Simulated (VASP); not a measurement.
# Sr7Zn16 (a cell with a defect) in VASP: single point with LDA

Aim: the single point of Sr7Zn16 (a cell with a defect) with LDA.

Program: VASP 6.6.1. These are calculated values, not measurements. Logs are shortened: lines on timing, memory, paths and dates and some standing lists are left out, and cuts for length are marked.

### Step 1. The cell of the first run

The cell holds a defect, 23 atoms: a = 6.087 Å, b = 12.174 Å, c = 12.174 Å, α = 133.19°, β = 99.23°, γ = 98.92°.

### Step 2. Single point, LDA

Contents of INCAR:

```
ALGO = Normal
EDIFF = 1E-6
ENCUT = 520
ISIF = 2
ISMEAR = -1
LASPH = True
LCHARG = True
LELF = True
LREAL = Auto
LUSENCCL = False
LVHAR = True
LWAVE = False
NBANDS = 148
NELM = 100
PREC = Accurate
SIGMA = 0.05
```

Contents of KPOINTS:

```
k-points
0
Gamma
  3 2 2
```

Contents of POSCAR:

```
Sr7Zn16
1.0
   -2.4178663900      3.9437682600      3.9564166500
    4.8357327800     -7.8875365200      7.9128333000
    4.8357327800      7.8875365200     -7.9128333000
Sr Zn
7 16
Direct
    0.2369279885     -0.0424283993      0.0767535425
    0.3110704626      0.0311318433      0.6348914799
    0.7407512407      0.4798619444      0.8577271703
    0.2705610043      0.5348316713      0.1564026278
    0.6703367431      1.0018976193      0.3988257021
    0.5675284868      0.4780321012      0.4519413399
    0.6774037345      0.9925891920      0.8923298341
    0.2227015467      0.1589190595      0.4551780629
    0.8650711200      0.1347851880      0.2577576741
    0.6959618423      0.3699188489      0.1005661532
   -0.0257701793      0.3480197060      0.2645631815
    0.2512664601      0.1763212187      0.9785773216
    0.9193039887      0.1720787384      0.7905170931
    1.0259851108      0.3678287549      0.5529942348
    0.1449093390      0.3241082182      0.7318507548
    0.1070285646      0.6552771185      0.4644406194
    0.8698298539      0.6860661470      0.2977434607
    0.7011386894      0.8337252107      0.0586974826
    0.0522645458      0.8430346988      0.2381583544
    0.3156911153      0.6061698866      0.8454171338
    1.1634671346      0.6411593379      0.6673879637
    0.7516592455      0.8433954860      0.5456512070
    0.0722874113      0.8691837687      0.7368711263
```

Potentials or basis: VASP PAW LDA potentials, release 64 (Sr_sv, Zn).

Command:

```sh
$ cat potpaw_LDA.64/Sr_sv/POTCAR potpaw_LDA.64/Zn/POTCAR > POTCAR
$ mpirun -np 1 vasp_std > vasp.out
```

OUTCAR:

```text
EDIFF = 1E-6
   ENCUT = 520
   ISIF = 2
   ISMEAR = -1
   LASPH = True
   LREAL = Auto
   NELM = 100
   PREC = Accurate

 ion  position               nearest neighbor table
   1  0.237  0.958  0.077-  18 3.28  20 3.32  19 3.32   9 3.35  18 3.37  23 3.39   8 3.46  21 3.51
                             9 3.52  12 3.58   7 3.91   5 4.00   7 4.02   6 4.31   3 4.56
   2  0.311  0.031  0.635-  13 3.24  23 3.25  15 3.30  22 3.32  17 3.33  16 3.35  12 3.37  13 3.40
                             8 3.47  19 3.51  22 3.61   5 3.75   7 3.89  10 3.92   3 4.13   5 4.26
   3  0.741  0.480  0.858-  20 3.24  15 3.27  18 3.27  19 3.34  15 3.35  13 3.64  20 3.67   8 3.77
                            14 3.81  17 3.90  10 4.02   4 4.04   2 4.13   5 4.38   1 4.56   4 4.74
   4  0.271  0.535  0.156-  12 3.25  17 3.27  13 3.32  17 3.35  16 3.37  10 3.39  10 3.45  22 3.59
                            19 3.70  11 3.71  15 3.72   3 4.04   5 4.17   6 4.29   2 4.63   3 4.74
   5  0.670  0.002  0.399-  18 3.18  19 3.26   9 3.29   8 3.30  15 3.34  22 3.45  19 3.45   8 3.46
                            14 3.51  13 3.54  17 3.64   2 3.75   1 4.00   4 4.17   2 4.26   3 4.38
   6  0.568  0.478  0.452-  11 3.38  21 3.40  11 3.45  16 3.56  21 3.65  14 3.66  22 3.67  23 3.68
                            16 3.76  10 3.79  12 3.96  14 4.05   9 4.07   4 4.29   1 4.31   7 4.47
   7  0.677  0.993  0.892-  23 3.21  11 3.26   9 3.36  10 3.37  12 3.39  23 3.40  22 3.42  13 3.43
                            12 3.51  21 3.56  18 3.64   2 3.89   1 3.91   1 4.02  16 4.07   6 4.47
   8  0.223  0.159  0.455-  14 2.56  19 2.61  15 2.67   9 2.79   5 3.30   5 3.46   1 3.46   2 3.47
                             3 3.77
   9  0.865  0.135  0.258-  14 2.44  18 2.50  11 2.52   8 2.79   5 3.29   1 3.35   7 3.36   1 3.52
                             6 4.07
  10  0.696  0.370  0.101-  11 2.59  17 2.64  12 2.65   7 3.37   4 3.39   4 3.45   6 3.79   2 3.92
                             3 4.02
  11  0.974  0.348  0.265-   9 2.52  16 2.56  10 2.59   7 3.26   6 3.38   6 3.45   4 3.71
  12  0.251  0.176  0.979-  23 2.54  10 2.65  13 2.77   4 3.25   2 3.37   7 3.39   7 3.51   1 3.58
                             6 3.96
  13  0.919  0.172  0.791-  15 2.68  22 2.71  12 2.77   2 3.24   4 3.32   2 3.40   7 3.43   5 3.54
                             3 3.64
  14  0.026  0.368  0.553-   9 2.44  21 2.48  20 2.54   8 2.56  15 2.60   5 3.51   6 3.66   3 3.81
                             6 4.05
  15  0.145  0.324  0.732-  20 2.59  14 2.60   8 2.67  13 2.68   3 3.27   2 3.30   5 3.34   3 3.35
                             4 3.72
  16  0.107  0.655  0.464-  23 2.53  11 2.56  21 2.56  17 2.57   2 3.35   4 3.37   6 3.56   6 3.76
                             7 4.07
  17  0.870  0.686  0.298-  22 2.55  16 2.57  19 2.63  10 2.64   4 3.27   2 3.33   4 3.35   5 3.64
                             3 3.90
  18  0.701  0.834  0.059-  20 2.47   9 2.50  19 2.73   5 3.18   3 3.27   1 3.28   1 3.37   7 3.64

  19  0.052  0.843  0.238-   8 2.61  17 2.63  18 2.73   5 3.26   1 3.32   3 3.34   5 3.45   2 3.51
                             4 3.70
  20  0.316  0.606  0.845-  18 2.47  14 2.54  21 2.55  15 2.59   3 3.24   1 3.32   3 3.67
  21  0.163  0.641  0.667-  14 2.48  23 2.48  20 2.55  16 2.56   6 3.40   1 3.51   7 3.56   6 3.65

  22  0.752  0.843  0.546-  17 2.55  23 2.58  13 2.71   2 3.32   7 3.42   5 3.45   4 3.59   2 3.61
                             6 3.67
  23  0.072  0.869  0.737-  21 2.48  16 2.53  12 2.54  22 2.58   7 3.21   2 3.25   1 3.39   7 3.40
                             6 3.68

  LATTYP: Found a triclinic cell.
[... 187 lines left out ...]
  Thomas-Fermi vector in A             =   2.373999
   LORBIT       =      0    0 simple, 1 ext, 2 COOP (PROOUT), +10 PAW based schemes
   GGA     = CA    functional components
   LHFCALC =     F    Hartree Fock is set to
   AEXX    =    0.0000 exact exchange contribution
   IVDW    =     0    specifies the selected vdW correction
   LEPSILON=     F    determine dielectric tensor
   LRPA    =     F    only Hartree local field effects (RPA)
 non-spin polarized calculation
  energy-cutoff  :      520.00
  volume of cell :      603.62
 maximum number of plane-waves:     16292
 NGX is ok and might be reduce to    48

 number of electron     262.0000017 magnetization

 Free energy of the ion-electron system (eV)
  ---------------------------------------------------
  ext. energy  EPLUGINS =         0.00000000
  ---------------------------------------------------
  free energy    TOTEN  =       -45.20525030 eV

  energy without entropy =      -45.10643873  energy(sigma->0) =      -45.15584451

 E-fermi :   1.6487     XC(G=0):  -9.4774

 val. band max:        1.6383879810   @ k =   0.0000   0.0000   0.0000
 cond. band min:       1.6530899046   @ k =   0.3333   0.0000   0.0000
 fundamental gap:      0.0147019236
 Fermi energy:         1.6487265788

 k-point     1 :       0.0000    0.0000    0.0000
  band No.  band energies     occupation
      1     -34.5399      2.00000
      2     -34.2726      2.00000
      3     -34.0703      2.00000
      4     -34.0558      2.00000
      5     -33.9979      2.00000
      6     -33.9410      2.00000
[... 1157 lines left out ...]
    142       3.0998      0.00000
    143       3.3770      0.00000
 [bands above 143 left out]

------------------------ aborting loop because EDIFF is reached ----------------------------------------

  FORCE on cell =-STRESS in cart. coord.  units (eV):
  Direction    XX          YY          ZZ          XY          YZ          ZX
  --------------------------------------------------------------------------------------
  -------------------------------------------------------------------------------------
  Total      -16.0777899    -16.5270467    -17.1626591     -1.6013638      2.4205457      0.2082521
  in kB      -42.6747752    -43.8672236    -45.5543096     -4.2504498      6.4247787      0.5527570
  external PRESSURE =     -44.0321028 kB  Pullay stress =       0.0000000 kB

 VOLUME and BASIS-vectors are now :
 -----------------------------------------------------------------------------
  energy-cutoff  :      520.00
  volume of cell :      603.62
      direct lattice vectors                 reciprocal lattice vectors
    -2.417866390  3.943768260  3.956416650     0.000000000  0.126782297  0.126376983
     4.835732780 -7.887536520  7.912833300     0.103396946  0.000000000  0.063188492
     4.835732780  7.887536520 -7.912833300     0.103396946  0.063391149  0.000000000

 POSITION                                       TOTAL-FORCE (eV/Angst)
 -----------------------------------------------------------------------------------
      4.42886     -6.01310      7.90715         0.003298     -0.000741      0.007350
      2.46858      5.98897     -3.54673        -0.010913      0.014480      0.005686
      4.67719      5.90178     -0.05926         0.004294     -0.001282      0.001785
      2.68844     -1.91784      4.06490         0.006547     -0.000487      0.017337
      0.31701      5.77444     -0.48869        -0.007065     -0.006791     -0.014648
      3.12490      2.03241      2.45183        -0.000658     -0.001568     -0.007687
[... 15 lines left out ...]
      4.89965      0.61590      5.32988         0.005169     -0.010329     -0.009640
      7.59167     -0.75854      1.33297         0.018448     -0.001597     -0.003380
 -----------------------------------------------------------------------------------
    total drift:                                0.002537     -0.002272     -0.004754

  FREE ENERGIE OF THE ION-ELECTRON SYSTEM (eV)
  ---------------------------------------------------
  free  energy   TOTEN  =       -45.2052502974 eV

  energy  without entropy=      -45.1064387319  energy(sigma->0) =      -45.15584451
```

Run time: 4.1 min. Hardware: 1 × NVIDIA H100 80GB with 1 thread of Intel Xeon Platinum 8481C at 2.70GHz (Sapphire Rapids), shared host; peak memory 1.9 GiB.

Results:

```
Free energy            : -45.2053 eV
Pressure               : -4.4 GPa
Largest force          : 0.024 eV/Å
Band gap on the k mesh : zero (bands 131 and 132 overlap by 0.13 eV)
```

Forces on the atoms (eV/Å):
```
Sr   0.003 -0.001  0.007
Sr  -0.011  0.014  0.006
Sr   0.004 -0.001  0.002
Sr   0.007  0.000  0.017
Sr  -0.007 -0.007 -0.015
Sr  -0.001 -0.002 -0.008
Sr  -0.009 -0.009 -0.008
Zn  -0.011  0.016  0.014
Zn  -0.008 -0.008  0.005
Zn  -0.003 -0.006  0.005
Zn   0.004  0.016  0.013
Zn   0.005  0.007  0.000
Zn   0.006 -0.010 -0.014
Zn   0.005 -0.017 -0.013
Zn   0.008  0.014 -0.010
Zn   0.002 -0.012  0.016
Zn  -0.006 -0.016 -0.005
Zn  -0.003 -0.001 -0.008
Zn  -0.014  0.010  0.009
Zn   0.009  0.010 -0.003
Zn  -0.004  0.015  0.001
Zn   0.005 -0.010 -0.010
Zn   0.018 -0.002 -0.003
```

Stress tensor (GPa, compression positive):
```
-4.27 -0.43  0.06
-0.43 -4.39  0.64
 0.06  0.64 -4.56
```

Caveat: the k points lie up to 0.38 Å⁻¹ apart.
